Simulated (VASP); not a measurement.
# Li2Se (Fm-3m) in VASP: a series of runs

Li2Se is run at these levels: LDA; tasks: single point.

All numbers are computed with VASP 6.6.1; they aren't measurements. Logs are shortened: lines on timing, memory, paths and dates and some standing lists are left out, and cuts for length are marked.

## (1) The cell of the first run

The structure is cubic, space group Fm-3m (No. 225). Conventional cell: a = 5.965 Å, b = 5.965 Å, c = 5.965 Å, α = 90.00°, β = 90.00°, γ = 90.00°. Within 3.4 Å of Se (site symmetry m-3m) lie 8 Li at 2.58 Å. Li (site symmetry -43m) has 4 Se at 2.58 Å and 6 Li at 2.98 Å within 3.4 Å.

## (2) Single point, LDA

INCAR

```
PREC = Accurate
ENCUT = 750
EDIFF = 1E-6
ISMEAR = -1
SIGMA = 0.05
LREAL = F
LASPH = T
NELM = 120
ALGO = Normal
ISIF = 2
LWAVE = F
LCHARG = F
GGA = CA
NBANDS = 13
GGA_COMPAT = F
```

KPOINTS

```
regular mesh
0
Gamma
  7 7 7
```

POSCAR

```
Li2Se
1.0
    0.0000000000      2.9823483861      2.9823483861
    2.9823483861      0.0000000000      2.9823483861
    2.9823483861      2.9823483861      0.0000000000
Se Li
1 2
Direct
    0.0000000000      0.0000000000      0.0000000000
    0.7500000000      0.7500000000      0.7500000000
    0.2500000000      0.2500000000      0.2500000000
```

Potentials or basis: VASP PAW LDA potentials, release 64 (Se, Li_sv).

The run is started by

```
cat potpaw_LDA.64/Se/POTCAR potpaw_LDA.64/Li_sv/POTCAR > POTCAR
mpirun -np 1 vasp_std > vasp.out
```

OUTCAR:

```text
PREC = Accurate
   ENCUT = 750
   EDIFF = 1E-6
   ISMEAR = -1
   LREAL = F
   LASPH = T
   NELM = 120
   ISIF = 2
   GGA = CA

 ion  position               nearest neighbor table
   1  0.000  0.000  0.000-   2 2.58   2 2.58   2 2.58   2 2.58   3 2.58   3 2.58   3 2.58   3 2.58

   2  0.750  0.750  0.750-   1 2.58   1 2.58   1 2.58   1 2.58
   3  0.250  0.250  0.250-   1 2.58   1 2.58   1 2.58   1 2.58

  LATTYP: Found a face centered cubic cell.
 ALAT       =     5.9646967722

  Lattice vectors:

 A1 = (   0.0000000000,   2.9823483861,   2.9823483861)
 A2 = (   2.9823483861,   0.0000000000,   2.9823483861)
 A3 = (   2.9823483861,   2.9823483861,   0.0000000000)

Analysis of symmetry for initial positions (statically):
=====================================================================
 Subroutine PRICEL returns:
 Original cell was already a primitive cell.

 Routine SETGRP: Setting up the symmetry group for a
 face centered cubic supercell.

 Subroutine GETGRP returns: Found 48 space group operations
 (whereof 48 operations were pure point group operations)
 out of a pool of 48 trial point group operations.

The static configuration has the point symmetry O_h .

Analysis of symmetry for dynamics (positions and initial velocities):
=====================================================================
 Subroutine PRICEL returns:
 Original cell was already a primitive cell.

 Routine SETGRP: Setting up the symmetry group for a
 face centered cubic supercell.

 Subroutine GETGRP returns: Found 48 space group operations
 (whereof 48 operations were pure point group operations)
 out of a pool of 48 trial point group operations.

The dynamic configuration has the point symmetry O_h .

 Subroutine INISYM returns: Found 48 space group operations
 (whereof 48 operations are pure point group operations),
 and found     1 'primitive' translations

----------------------------------------------------------------------------------------

                                     Primitive cell

  volume of cell :      53.0524

  direct lattice vectors                    reciprocal lattice vectors
     0.000000000  2.982348386  2.982348386    -0.167653116  0.167653116  0.167653116
     2.982348386  0.000000000  2.982348386     0.167653116 -0.167653116  0.167653116
     2.982348386  2.982348386  0.000000000     0.167653116  0.167653116 -0.167653116

  length of vectors
     4.217677535  4.217677535  4.217677535     0.290383715  0.290383715  0.290383715

  position of ions in fractional coordinates (direct lattice)
     0.000000000  0.000000000  0.000000000
     0.750000000  0.750000000  0.750000000
     0.250000000  0.250000000  0.250000000

  ion indices of the primitive-cell ions
   primitive index   ion index
                 1           1
                 2           2
                 3           3

----------------------------------------------------------------------------------------

 KPOINTS: regular mesh

Automatic generation of k-mesh.
 Grid dimensions read from file:
 generate k-points for:    7    7    7

 Generating k-lattice:

  Cartesian coordinates                     Fractional coordinates (reciprocal lattice)
    -0.023950445  0.023950445  0.023950445     0.142857143  0.000000000  0.000000000
     0.023950445 -0.023950445  0.023950445     0.000000000  0.142857143  0.000000000
     0.023950445  0.023950445 -0.023950445     0.000000000  0.000000000  0.142857143

  Length of vectors
     0.041483388  0.041483388  0.041483388

  Shift w.r.t. Gamma in fractional coordinates (k-lattice)
     0.000000000  0.000000000  0.000000000

 Subroutine IBZKPT returns following result:
 ===========================================

 Found     20 irreducible k-points:

 Following reciprocal coordinates:
            Coordinates               Weight
  0.000000  0.000000  0.000000      1.000000
  0.142857  0.000000  0.000000      8.000000
  0.285714  0.000000  0.000000      8.000000
  0.428571  0.000000  0.000000      8.000000
  0.142857  0.142857  0.000000      6.000000
  0.285714  0.142857  0.000000     24.000000
[... 12 lines left out ...]
 -0.428571  0.428571  0.142857     24.000000
 -0.285714  0.428571  0.142857     24.000000
   k-points           NKPTS =     20   k-points in BZ     NKDIM =     20   number of bands    NBANDS=     13
   number of dos      NEDOS =    301   number of ions     NIONS =      3
   total plane-waves  NPLWV =  64000
   dimension x,y,z NGX =    40 NGY =   40 NGZ =   40
   dimension x,y,z NGXF=    80 NGYF=   80 NGZF=   80
   ions per type =               1   2
   NGX,Y,Z   is equivalent  to a cutoff of  15.77, 15.77, 15.77 a.u.
   NGXF,Y,Z  is equivalent  to a cutoff of  31.53, 31.53, 31.53 a.u.
 SYSTEM =  unknown system
   PREC   = accura    normal or accurate (medium, high low for compatibility)
   ISTART =      0    job   : 0-new  1-cont  2-samecut
   ICHARG =      2    charge: 1-file 2-atom 10-const
   ISPIN  =      1    spin polarized calculation?
   LNONCOLLINEAR =      F non collinear calculations
   LSORBIT =      F    spin-orbit coupling
   LASPH  =      T    aspherical Exc in radial PAW
   ENCUT  =  750.0 eV  55.12 Ry    7.42 a.u.   9.42  9.42  9.42*2*pi/ulx,y,z
   NELM   =    120;   NELMIN=  2; NELMDL= -5     # of ELM steps
   EDIFF  = 0.1E-05   stopping-criterion for ELM
   LREAL  =      F    real-space projection
   EDIFFG = 0.1E-04   stopping-criterion for IOM
   NSW    =      0    number of steps for IOM
   IBRION =     -1    ionic relax: 0-MD 1-quasi-New 2-CG
   NFREE  =      0    steps in history (QN), initial steepest desc. (CG)
   ISIF   =      2    stress and relaxation
   ISYM   =      2    0-nonsym 1-usesym 2-fastsym
   POTIM  = 0.5000    time-step for ionic-motion
   TEBEG  =    0.0;   TEEND  =   0.0 temperature during run
   PSTRESS=    0.0 pullay stress
   NELECT =      12.0000    total number of electrons
   NUPDOWN=      -1.0000    fix difference up-down
   EMIN   =  10.00;   EMAX   =-10.00  energy-range for DOS
   EFERMI =   0.00;   METHOD = LEGACY
   ISMEAR =    -1;   SIGMA  =   0.05  broadening in eV -4-tet -1-fermi 0-gaus
   EFERMI_NEDOS =   21; number of points for ismear=-14 and -15
   IALGO  =     38    algorithm
   IMIX   =      4    mixing-type and parameters
     AMIX     =   0.40;   BMIX     =  1.00
     AMIX_MAG =   1.60;   BMIX_MAG =  1.00
  volume/ion in A,a.u.               =      17.68       119.34
  Fermi-wavevector in a.u.,A,eV,Ry     =   0.997471  1.884947 13.537090  0.994948
  Thomas-Fermi vector in A             =   2.129629
   LORBIT       =      0    0 simple, 1 ext, 2 COOP (PROOUT), +10 PAW based schemes
   GGA     = CA    functional components
   LHFCALC =     F    Hartree Fock is set to
   AEXX    =    0.0000 exact exchange contribution
   IVDW    =     0    specifies the selected vdW correction
   LEPSILON=     F    determine dielectric tensor
   LRPA    =     F    only Hartree local field effects (RPA)
 non-spin polarized calculation
  energy-cutoff  :      750.00
  volume of cell :       53.05
 maximum number of plane-waves:      2509
 NGX is ok and might be reduce to    40
   NGX = 19   NGY = 19   NGZ = 19

 number of electron      12.0000001 magnetization

 Free energy of the ion-electron system (eV)
  ---------------------------------------------------
  ext. energy  EPLUGINS =         0.00000000
  ---------------------------------------------------
  free energy    TOTEN  =       -12.16013466 eV

  energy without entropy =      -12.16013466  energy(sigma->0) =      -12.16013466

 E-fermi :   2.1476     XC(G=0):  -8.6124

 val. band max:        1.0920194317   @ k =   0.0000   0.0000   0.0000
 cond. band min:       4.0208806930   @ k =   0.4286   0.4286   0.0000
 fundamental gap:      2.9288612613
 Fermi energy:         2.1475873595

 k-point     1 :       0.0000    0.0000    0.0000
  band No.  band energies     occupation
      1     -42.5979      2.00000
      2     -42.5685      2.00000
      3     -10.3808      2.00000
      4       1.0920      2.00000
      5       1.0920      2.00000
      6       1.0920      2.00000
      7       4.3827      0.00000
      8       6.5713      0.00000
      9       6.5713      0.00000
     10       6.5713      0.00000
     11      11.7161      0.00000
     12      11.7161      0.00000
     13      11.8731      0.00000

 k-point     2 :       0.1429    0.0000    0.0000
  band No.  band energies     occupation
      1     -42.5964      2.00000
      2     -42.5699      2.00000
      3     -10.3168      2.00000
      4       0.2466      2.00000
      5       0.9676      2.00000
      6       0.9676      2.00000
      7       4.9836      0.00000
      8       6.8646      0.00000
      9       6.8646      0.00000
     10       7.0788      0.00000
     11      10.2842      0.00000
     12      10.2842      0.00000
     13      12.0365      0.00000

 k-point     3 :       0.2857    0.0000    0.0000
  band No.  band energies     occupation
      1     -42.5921      2.00000
      2     -42.5737      2.00000
      3     -10.1630      2.00000
      4      -1.0261      2.00000
      5       0.7264      2.00000
      6       0.7264      2.00000
      7       5.6788      0.00000
      8       7.1338      0.00000
      9       7.1338      0.00000
     10       8.1655      0.00000
     11      10.2207      0.00000
     12      10.2207      0.00000
     13      12.5943      0.00000

 k-point     4 :       0.4286    0.0000    0.0000
  band No.  band energies     occupation
      1     -42.5860      2.00000
      2     -42.5794      2.00000
      3     -10.0281      2.00000
      4      -1.8088      2.00000
      5       0.5613      2.00000
      6       0.5613      2.00000
      7       6.0851      0.00000
      8       6.9610      0.00000
      9       6.9610      0.00000
     10       8.8544      0.00000
     11      11.7772      0.00000
     12      11.7772      0.00000
     13      13.4088      0.00000

 k-point     5 :       0.1429    0.1429    0.0000
  band No.  band energies     occupation
      1     -42.5960      2.00000
      2     -42.5703      2.00000
      3     -10.2958      2.00000
      4       0.3777      2.00000
      5       0.7169      2.00000
      6       0.7169      2.00000
      7       5.1672      0.00000
      8       6.6949      0.00000
      9       7.2464      0.00000
     10       7.2464      0.00000
     11       9.2138      0.00000
     12      12.0397      0.00000
     13      12.5139      0.00000
[... 193 lines left out ...]
 k-point    18 :      -0.4286    0.2857    0.1429
  band No.  band energies     occupation
      1     -42.5850      2.00000
      2     -42.5801      2.00000
      3      -9.9507      2.00000
      4      -1.4630      2.00000
      5      -0.4021      2.00000
      6       0.0563      2.00000
      7       6.2225      0.00000
      8       6.9555      0.00000
      9       8.7520      0.00000
     10       9.2245      0.00000
     11      10.6588      0.00000
     12      11.5132      0.00000
     13      14.0953      0.00000

 k-point    19 :      -0.4286    0.4286    0.1429
  band No.  band energies     occupation
      1     -42.5861      2.00000
      2     -42.5790      2.00000
      3      -9.9116      2.00000
      4      -1.1691      2.00000
      5      -0.5492      2.00000
      6      -0.4515      2.00000
      7       5.0094      0.00000
      8       7.8620      0.00000
      9       8.6134      0.00000
     10      10.9265      0.00000
     11      11.1783      0.00000
     12      12.1265      0.00000
     13      13.6990      0.00000

 k-point    20 :      -0.2857    0.4286    0.1429
  band No.  band energies     occupation
      1     -42.5831      2.00000
      2     -42.5819      2.00000
      3      -9.8972      2.00000
      4      -1.1021      2.00000
      5      -0.9177      2.00000
      6      -0.3541      2.00000
      7       5.8454      0.00000
      8       7.6524      0.00000
      9       8.9959      0.00000
     10       9.5729      0.00000
     11      11.1788      0.00000
     12      11.4553      0.00000
     13      13.8400      0.00000

------------------------ aborting loop because EDIFF is reached ----------------------------------------

  FORCE on cell =-STRESS in cart. coord.  units (eV):
  Direction    XX          YY          ZZ          XY          YZ          ZX
  --------------------------------------------------------------------------------------
  -------------------------------------------------------------------------------------
  Total       -0.6710073     -0.6710073     -0.6710073     -0.0000000      0.0000000     -0.0000000
  in kB      -20.2643522    -20.2643522    -20.2643522     -0.0000000      0.0000000     -0.0000000
  external PRESSURE =     -20.2643522 kB  Pullay stress =       0.0000000 kB

 VOLUME and BASIS-vectors are now :
 -----------------------------------------------------------------------------
  energy-cutoff  :      750.00
  volume of cell :       53.05
      direct lattice vectors                 reciprocal lattice vectors
     0.000000000  2.982348386  2.982348386    -0.167653116  0.167653116  0.167653116
     2.982348386  0.000000000  2.982348386     0.167653116 -0.167653116  0.167653116
     2.982348386  2.982348386  0.000000000     0.167653116  0.167653116 -0.167653116

 POSITION                                       TOTAL-FORCE (eV/Angst)
 -----------------------------------------------------------------------------------
      0.00000      0.00000      0.00000         0.000000      0.000000      0.000000
      4.47352      4.47352      4.47352         0.000000      0.000000      0.000000
      1.49117      1.49117      1.49117        -0.000000     -0.000000     -0.000000
 -----------------------------------------------------------------------------------
    total drift:                                0.000000     -0.000000      0.000000

  FREE ENERGIE OF THE ION-ELECTRON SYSTEM (eV)
  ---------------------------------------------------
  free  energy   TOTEN  =       -12.1601346598 eV

  energy  without entropy=      -12.1601346597  energy(sigma->0) =      -12.16013466
```

Wall time 44 s (1 thread of Intel Xeon 8259CL, shared host); peak memory 0.2 GiB.

Results:

* Free energy: -12.1601 eV
* Pressure: -2.0 GPa
* Band gap on the k mesh: 2.93 eV (least direct gap 3.29 eV)

Caveat: an odd mesh through Γ misses points on the zone boundary, where band edges can lie. As with any semilocal functional, this LDA gap is likely too small.

## (3) Single point, LDA

This run uses another cell than the first one, of 18.05 Å³/atom.

INCAR

```
PREC = Accurate
ENCUT = 750
EDIFF = 1E-6
ISMEAR = -1
SIGMA = 0.05
LREAL = False
LASPH = True
NELM = 120
ALGO = Normal
ISIF = 2
LWAVE = False
LCHARG = False
GGA = CA
NBANDS = 13
GGA_COMPAT = False
```

KPOINTS is that of step 2.

POSCAR

```
Li2Se
1.0
    0.0000000000      3.0025000000      3.0025000000
    3.0025000000      0.0000000000      3.0025000000
    3.0025000000      3.0025000000      0.0000000000
Se Li
1 2
Direct
    0.0000000000      0.0000000000      0.0000000000
    0.7500000000      0.7500000000      0.7500000000
    0.2500000000      0.2500000000      0.2500000000
```

Potentials or basis: VASP PAW LDA potentials, release 64 (Se, Li_sv).

The run is started by

```
cat potpaw_LDA.64/Se/POTCAR potpaw_LDA.64/Li_sv/POTCAR > POTCAR
mpirun -np 1 vasp_std > vasp.out
```

It took 38 s on 1 thread of Intel Xeon 8259CL, shared host; peak memory 0.19 GiB.

Results (log left out):

```
Free energy            : -12.1449 eV
Pressure               : -2.6 GPa
Band gap on the k mesh : 2.94 eV (least direct gap 3.21 eV)
```

Levels at points of the mesh, in eV from the valence-band top:
```tsv
k point	band 2	band 3	band 4	band 5	band 6	band 7	band 8	band 9	band 10	band 11
(0.00, 0.00, 0.00)	-43.69	-11.42	0.00	0.00	0.00	3.21	5.47	5.47	5.47	10.56
```

Caveat: an odd mesh through Γ misses points on the zone boundary, where band edges can lie.

## (4) Single point, LDA

This run uses another cell than the first one, of 18.41 Å³/atom.

INCAR

```
SYSTEM = Li2Se
  PREC = Accurate
  ENCUT = 750
  EDIFF = 1E-6
  ISMEAR = -1
  SIGMA = 0.05
  LREAL = .False.
  LASPH = .True.
  NELM = 120
  ALGO = Normal
  ISIF = 2
  LWAVE = .False.
  LCHARG = .False.
  NBANDS = 13
  GGA_COMPAT = .False.
```

KPOINTS

```
Automatic mesh
0
Gamma
  7 7 7
  0 0 0
```

POSCAR

```
Li2Se
1.0
    0.0000000000      3.0223846855      3.0223846855
    3.0223846855      0.0000000000      3.0223846855
    3.0223846855      3.0223846855      0.0000000000
Se Li
1 2
Direct
    0.0000000000      0.0000000000      0.0000000000
    0.7500000000      0.7500000000      0.7500000000
    0.2500000000      0.2500000000      0.2500000000
```

The run is started by

```
cat potpaw_LDA.64/Se/POTCAR potpaw_LDA.64/Li_sv/POTCAR > POTCAR
mpirun -np 1 vasp_std > vasp.out
```

It took 40 s on 1 thread of Intel Xeon 8259CL, shared host; peak memory 0.19 GiB.

It converged, with:

- Free energy: -12.1258 eV
- Pressure: -3.1 GPa
- Band gap on the k mesh: 2.95 eV (least direct gap 3.12 eV)

Levels at points of the mesh, in eV from the valence-band top:
| k point | band 2 | band 3 | band 4 | band 5 | band 6 | band 7 | band 8 | band 9 | band 10 | band 11 |
| --- | --- | --- | --- | --- | --- | --- | --- | --- | --- | --- |
| (0.00, 0.00, 0.00) | -43.73 | -11.37 | 0.00 | 0.00 | 0.00 | 3.12 | 5.46 | 5.46 | 5.46 | 10.50 |

Caveat: the cell stands under tension; an odd mesh through Γ misses points on the zone boundary, where band edges can lie.

## (5) Overview

| cell | gap on the mesh (eV) | pressure (GPa) |
| --- | --- | --- |
| a = 4.218 Å, angles 60.0°, 3 atoms | 2.93 | -2.0 |
| a = 4.246 Å, angles 60.0°, 3 atoms | 2.94 | -2.6 |
| a = 4.274 Å, angles 60.0°, 3 atoms | 2.95 | -3.1 |

Alike in all rows: task single point; level LDA; potentials or basis VASP PAW LDA potentials, release 64 (Se, Li_sv); no spin polarisation; k mesh 7 × 7 × 7; cutoff (eV) 750; smearing fermi-dirac 0.05 eV.

Caveats: an odd mesh through Γ misses points on the zone boundary, where band edges can lie; the cell stands under tension (at least some runs).

Total energies depend on the potentials used, so only differences within one code and one set of settings carry meaning.
